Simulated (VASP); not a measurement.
# Fe (P6_3/mmc) in VASP: a series of runs, part 2 of 2

VASP 6.6.1.

### Step 4. Single point, RPBE

File INCAR:

```
PREC = Accurate
ENCUT = 520
EDIFF = 1E-7
ISMEAR = -1
SIGMA = 0.1
LREAL = False
LASPH = True
NELM = 100
ALGO = Normal
ISIF = 2
LWAVE = False
LCHARG = False
GGA = RP
NBANDS = 15
```

File KPOINTS:

```
regular mesh
0
Gamma
  14 14 8
```

File POSCAR:

```
Fe
1.0
    2.4789035963      0.0000000000      0.0000000000
   -1.2394517982      2.1467934879      0.0000000000
    0.0000000000      0.0000000000      3.9204861124
Fe
2
Direct
    0.3333333333      0.6666666667      0.2500000000
    0.6666666667      0.3333333333      0.7500000000
```

Potentials or basis: VASP PAW PBE potentials, release 64 (Fe).

Command:

```
$ cat potpaw_PBE.64/Fe/POTCAR > POTCAR
$ mpirun -np 1 vasp_std > vasp.out
```

OUTCAR:

```text
PREC = Accurate
   ENCUT = 520
   EDIFF = 1E-7
   ISMEAR = -1
   LREAL = False
   LASPH = True
   NELM = 100
   ISIF = 2
   GGA = RP

 ion  position               nearest neighbor table
   1  0.333  0.667  0.250-   2 2.43   2 2.43   2 2.43   2 2.43   2 2.43   2 2.43
   2  0.667  0.333  0.750-   1 2.43   1 2.43   1 2.43   1 2.43   1 2.43   1 2.43

  LATTYP: Found a hexagonal cell.
 ALAT       =     2.4789035963
 C/A-ratio  =     1.5815403706

  Lattice vectors:

 A1 = (   2.4789035963,   0.0000000000,   0.0000000000)
 A2 = (  -1.2394517982,   2.1467934879,   0.0000000000)
 A3 = (   0.0000000000,   0.0000000000,   3.9204861124)

Analysis of symmetry for initial positions (statically):
=====================================================================
 Subroutine PRICEL returns:
 Original cell was already a primitive cell.

 Routine SETGRP: Setting up the symmetry group for a
 hexagonal supercell.

 Subroutine GETGRP returns: Found 24 space group operations
 (whereof 12 operations were pure point group operations)
 out of a pool of 24 trial point group operations.

The static configuration has the point symmetry D_3d.
 The point group associated with its full space group is D_6h.

Analysis of symmetry for dynamics (positions and initial velocities):
=====================================================================
 Subroutine PRICEL returns:
 Original cell was already a primitive cell.

 Routine SETGRP: Setting up the symmetry group for a
 hexagonal supercell.

 Subroutine GETGRP returns: Found 24 space group operations
 (whereof 12 operations were pure point group operations)
 out of a pool of 24 trial point group operations.

The dynamic configuration has the point symmetry D_3d.
 The point group associated with its full space group is D_6h.

 Subroutine INISYM returns: Found 24 space group operations
 (whereof 12 operations are pure point group operations),
 and found     1 'primitive' translations

[... 115 lines left out ...]
  volume/ion in A,a.u.               =      10.43        70.40
  Fermi-wavevector in a.u.,A,eV,Ry     =   1.498482  2.831721 30.551182  2.245449
  Thomas-Fermi vector in A             =   2.610235
   LORBIT       =      0    0 simple, 1 ext, 2 COOP (PROOUT), +10 PAW based schemes
   GGA     = RP    functional components
   LHFCALC =     F    Hartree Fock is set to
   AEXX    =    0.0000 exact exchange contribution
   IVDW    =     0    specifies the selected vdW correction
   LEPSILON=     F    determine dielectric tensor
   LRPA    =     F    only Hartree local field effects (RPA)
 non-spin polarized calculation
  energy-cutoff  :      520.00
  volume of cell :       20.86
 maximum number of plane-waves:       580
   NGX =  9   NGY =  9   NGZ = 15

 number of electron      15.9999997 magnetization

 Free energy of the ion-electron system (eV)
  ---------------------------------------------------
  ext. energy  EPLUGINS =         0.00000000
  ---------------------------------------------------
  free energy    TOTEN  =       -15.21458201 eV

  energy without entropy =      -15.12339579  energy(sigma->0) =      -15.16898890

 E-fermi :   6.7603     XC(G=0): -13.5721

 val. band max:        6.7585660134   @ k =   0.4286   0.0000   0.2500
 cond. band min:       6.7605052654   @ k =   0.1429   0.1429   0.2500
 fundamental gap:      0.0019392520
 Fermi energy:         6.7602576214

 k-point     1 :       0.0000    0.0000    0.0000
  band No.  band energies     occupation
      1      -2.0120      2.00000
      2       1.9830      2.00000
      3       5.1793      2.00000
      4       5.1793      2.00000
      5       5.2985      2.00000
      6       5.6260      1.99998
      7       5.6260      1.99998
      8       5.9534      1.99937
      9       5.9534      1.99937
     10       7.2831      0.01066
     11       7.4486      0.00205
     12       7.4486      0.00205
     13      15.3093      0.00000
     14      28.4246      0.00000
[... 401 lines left out ...]
      2       3.2579      2.00000
      3       3.3208      2.00000
      4       3.6779      2.00000
      5       4.7551      2.00000
      6       4.9124      2.00000
      7       6.0265      1.99870
      8       7.2677      0.01243
      9       7.4504      0.00201
     10       7.5740      0.00058
     11      11.7899      0.00000
     12      12.8872      0.00000
     13      14.3757      0.00000
     14      20.2095      0.00000
     15      20.4923      0.00000

 [... further k-points ...]
[... 5 lines left out ...]
  --------------------------------------------------------------------------------------
  -------------------------------------------------------------------------------------
  Total       -0.0610511     -0.0610511     -0.0884715      0.0000000      0.0000000      0.0000000
  in kB       -4.6882910     -4.6882910     -6.7939795      0.0000000      0.0000000      0.0000000
  external PRESSURE =      -5.3901872 kB  Pullay stress =       0.0000000 kB

 VOLUME and BASIS-vectors are now :
 -----------------------------------------------------------------------------
  energy-cutoff  :      520.00
  volume of cell :       20.86
      direct lattice vectors                 reciprocal lattice vectors
     2.478903596  0.000000000  0.000000000     0.403404151  0.232905495  0.000000000
    -1.239451798  2.146793488  0.000000000     0.000000000  0.465810990  0.000000000
     0.000000000  0.000000000  3.920486112     0.000000000  0.000000000  0.255070410

 POSITION                                       TOTAL-FORCE (eV/Angst)
 -----------------------------------------------------------------------------------
     -0.00000      1.43120      0.98012        -0.000000      0.000000      0.000000
      1.23945      0.71560      2.94036         0.000000      0.000000      0.000000
 -----------------------------------------------------------------------------------
    total drift:                                0.000000     -0.000000     -0.000000

  FREE ENERGIE OF THE ION-ELECTRON SYSTEM (eV)
  ---------------------------------------------------
  free  energy   TOTEN  =       -15.2145820072 eV

  energy  without entropy=      -15.1233957857  energy(sigma->0) =      -15.16898890
```

stdout:

```text
POSCAR found type information on POSCAR Fe
 POSCAR found :  1 types and       2 ions
 scaLAPACK will be used
 -----------------------------------------------------------------------------
|                                                                             |
|                                                                             |
|     You enforced a specific xc type in the INCAR file but a different       |
|     I HOPE YOU KNOW WHAT YOU ARE DOING!                                     |
|                                                                             |
 -----------------------------------------------------------------------------

 LDA part: xc-table for (Slater+PW92), standard interpolation
 POSCAR, INCAR and KPOINTS ok, starting setup
 FFT: planning ... GRIDC
 FFT: planning ... GRID_SOFT
 FFT: planning ... GRID
 WAVECAR not read
 entering main loop
```

Run time: 21 s. Hardware: 1 thread of Intel Xeon Platinum 8488C (Sapphire Rapids), shared host; peak memory 0.15 GiB.

Results:

```yaml
Free_energy: -15.2146 eV
Pressure: -0.5 GPa
Band_gap_on_the_k_mesh: zero (band 8 reaches 7.65 eV, above the bottom of band 9 at 5.88 eV)
```

Stress tensor (GPa, compression positive):
```
-0.47  0.00  0.00
 0.00 -0.47  0.00
 0.00  0.00 -0.68
```

Caveat: the PAW data sets were made with another functional, which shifts forces and pressure a little; the run has no spin polarisation. Spin polarisation is off, so any magnetic state and its effect on volume and gap are missing.

### Step 5. Single point, RPBE (volume scaled by 0.88)

File INCAR:

```
SYSTEM = Fe
PREC     = Accurate       ! precision mode
ENCUT    = 520            ! plane-wave cutoff, eV
EDIFF    = 1E-6           ! SCF threshold, eV
ISMEAR   = -1             ! smearing method
SIGMA    = 0.1            ! smearing width, eV
LREAL    = .False.        ! projectors in reciprocal space
LASPH    = .True.         ! aspherical terms in the spheres
NELM     = 80             ! most SCF steps
ALGO     = Normal         ! electronic algorithm
ISIF     = 2              ! what is computed and relaxed
LWAVE    = .False.        ! write WAVECAR
LCHARG   = .False.        ! write CHGCAR
GGA      = RP             ! functional
NBANDS   = 15             ! bands
```

File KPOINTS:

```
Automatic mesh
0
Gamma
  16 16 9
  0 0 0
```

File POSCAR:

```
Fe
1.0
    2.3754935830      0.0000000000      0.0000000000
   -1.1877467915      2.0572377894      0.0000000000
    0.0000000000      0.0000000000      3.7569390017
Fe
2
Direct
    0.3333333333      0.6666666667      0.2500000000
    0.6666666667      0.3333333333      0.7500000000
```

Command:

```
$ cat potpaw_PBE.64/Fe/POTCAR > POTCAR
$ mpirun -np 1 vasp_std > vasp.out
```

Wall time 21 s (1 thread of Intel Xeon Platinum 8488C (Sapphire Rapids), shared host); peak memory 0.15 GiB.

The run converged. Its results:

| Item | Value |
| --- | --- |
| Free energy | -14.9093 eV |
| Pressure | 44.9 GPa |
| Band gap on the k mesh | zero (band 8 reaches 9.34 eV, above the bottom of band 9 at 7.16 eV) |

Stress tensor (GPa, compression positive):
```
44.45  0.00  0.00
 0.00 44.45  0.00
 0.00  0.00 45.83
```

Levels at points of the mesh, in eV from the Fermi level:
```csv
k point,band 6,band 7,band 8,band 9,band 10,band 11
"(0.00, 0.00, 0.00)",-1.37,-1.37,-0.97,-0.97,0.59,0.83
"(0.50, 0.00, 0.00)",-1.75,-1.22,0.96,1.22,1.26,3.06
```

Caveat: the PAW data sets were made with another functional, which shifts forces and pressure a little; the run has no spin polarisation.

### Step 6. Single point, RPBE (volume scaled by 0.92)

File INCAR:

```
SYSTEM = Fe
ALGO = Normal ; EDIFF = 1E-6
ENCUT = 520 ; GGA = RP
ISIF = 2 ; ISMEAR = -1
LASPH = .True. ; LCHARG = .True.
LELF = .True. ; LREAL = .False.
LVHAR = .True. ; LWAVE = .False.
NBANDS = 15 ; NELM = 60
PREC = Accurate ; SIGMA = 0.1
```

File KPOINTS:

```
k-points
0
Gamma
  16 16 9
  0 0 0
```

File POSCAR:

```
Fe
1.0
    2.4109539390      0.0000000000      0.0000000000
   -1.2054769695      2.0879473585      0.0000000000
    0.0000000000      0.0000000000      3.8130209863
Fe
2
Direct
    0.3333333333      0.6666666667      0.2500000000
    0.6666666667      0.3333333333      0.7500000000
```

Potentials or basis: VASP PAW PBE potentials, release 64 (Fe).

Command:

```
$ cat potpaw_PBE.64/Fe/POTCAR > POTCAR
$ mpirun -np 1 vasp_std > vasp.out
```

Wall time 23 s (1 thread of Intel Xeon Platinum 8488C (Sapphire Rapids), shared host); peak memory 0.15 GiB.

It converged, with:

```yaml
Free_energy: -15.0923 eV
Pressure: 26.2 GPa
Band_gap_on_the_k_mesh: zero (band 8 reaches 8.73 eV, above the bottom of band 9 at 6.68 eV)
```

Stress tensor (GPa, compression positive):
```
25.93  0.00  0.00
 0.00 25.93  0.00
 0.00  0.00 26.70
```

Levels at points of the mesh, in eV from the Fermi level:
| k point | band 4 | band 5 | band 6 | band 7 | band 8 | band 9 | band 10 | band 11 | band 12 | band 13 |
| --- | --- | --- | --- | --- | --- | --- | --- | --- | --- | --- |
| (0.00, 0.00, 0.00) | -1.80 | -1.65 | -1.29 | -1.29 | -0.91 | -0.91 | 0.56 | 0.78 | 0.78 | 9.41 |
| (0.50, 0.00, 0.00) | -2.17 | -2.12 | -1.65 | -1.15 | 0.90 | 1.14 | 1.18 | 2.89 | 5.20 | 11.85 |

Caveat: the PAW data sets were made with another functional, which shifts forces and pressure a little; the run has no spin polarisation. Spin polarisation is off, so any magnetic state and its effect on volume and gap are missing.

### Step 7. The runs side by side

| spin | cell | k mesh | smearing | gap on the mesh (eV) | pressure (GPa) |
| --- | --- | --- | --- | --- | --- |
| collinear, antiferromagnetic start | a = 2.479, b = 2.479, c = 3.916 Å, angles 90.0, 90.0, 120.0°, 2 atoms | 14 × 14 × 8 | fermi-dirac 0.05 eV | none | -0.5 |
| off | a = 2.479, b = 2.479, c = 3.920 Å, angles 90.0, 90.0, 120.0°, 2 atoms | 14 × 14 × 8 | fermi-dirac 0.1 eV | none | -0.5 |
| off | a = 2.375, b = 2.375, c = 3.757 Å, angles 90.0, 90.0, 120.0°, 2 atoms | 16 × 16 × 9 | fermi-dirac 0.1 eV | none | 44.9 |
| off | a = 2.411, b = 2.411, c = 3.813 Å, angles 90.0, 90.0, 120.0°, 2 atoms | 16 × 16 × 9 | fermi-dirac 0.1 eV | none | 26.2 |

Alike in all rows: task single point; level RPBE; potentials or basis VASP PAW PBE potentials, release 64 (Fe); cutoff (eV) 520.

Caveats: the PAW data sets were made with another functional, which shifts forces and pressure a little.

Absolute energies hang on the potentials; compare differences alone.
